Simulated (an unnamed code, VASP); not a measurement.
**P: VASP beside the unnamed code**

```
P
1.0
     3.95480    2.28330    3.02831
    -3.95480    2.28330    3.02831
     0.00000   -4.56661    3.02831
P
9
Direct
  0.72834 0.80915 0.38767
  0.38767 0.72834 0.80915
  0.80915 0.38767 0.72834
  0.61233 0.19085 0.27166
  0.19085 0.27166 0.61233
  0.27166 0.61233 0.19085
  0.12631 0.87369 0.50000
  0.50000 0.12631 0.87369
  0.87369 0.50000 0.12631
```

Alike in both runs: functional PBE; k mesh 6 × 6 × 6; occupations gaussian, width 0.1 eV; no spin polarisation.

The unnamed code relaxed the structure, and its values are those at the end. VASP's run is a single point on that final structure, the one shown.

|  | VASP | unnamed code |
| --- | --- | --- |
| version | VASP 6.6.1 | unnamed code |
| potentials or method | VASP PAW PBE potentials, release 64 (P) | scalar-relativistic, plane waves, PAW |
| plane-wave cutoff (eV) | 520 | 420 |
| valence electrons in the cell | 45 | 45 |

|  | VASP | unnamed code | unnamed code less VASP |
| --- | --- | --- | --- |
| gap on the k mesh at the Fermi level (eV) | none | none | - |
| pressure (GPa) | -0.2 | 0.0 | +0.23 |
| rms of the force components (eV/Å) | 0.016 | 0.002 | -0.0146 |

A gap of «none» marks a metal or a gap that the smearing closes. With one functional, cell and mesh, what is left measures potentials, basis and numerics.

Time and hardware:

|  | VASP | unnamed code |
| --- | --- | --- |
| wall time | not given | 125 s |
| run on | 1 core | 1 thread |
| processor | AMD EPYC 9R45 (Zen 5) | Arm Neoverse V2 |
| launch command | `mpirun -np 1 vasp_std > vasp.out` | `dft run input.yaml --threads 1 --pin off --max-ram 2560MiB --backend cpu --events-out ev --progress --plain --runs-dir out` |

Each run was timed once on a host shared with other jobs, which can slow it. The unnamed code's time covers its whole relaxation, of 7 steps. The unnamed code was a development build.
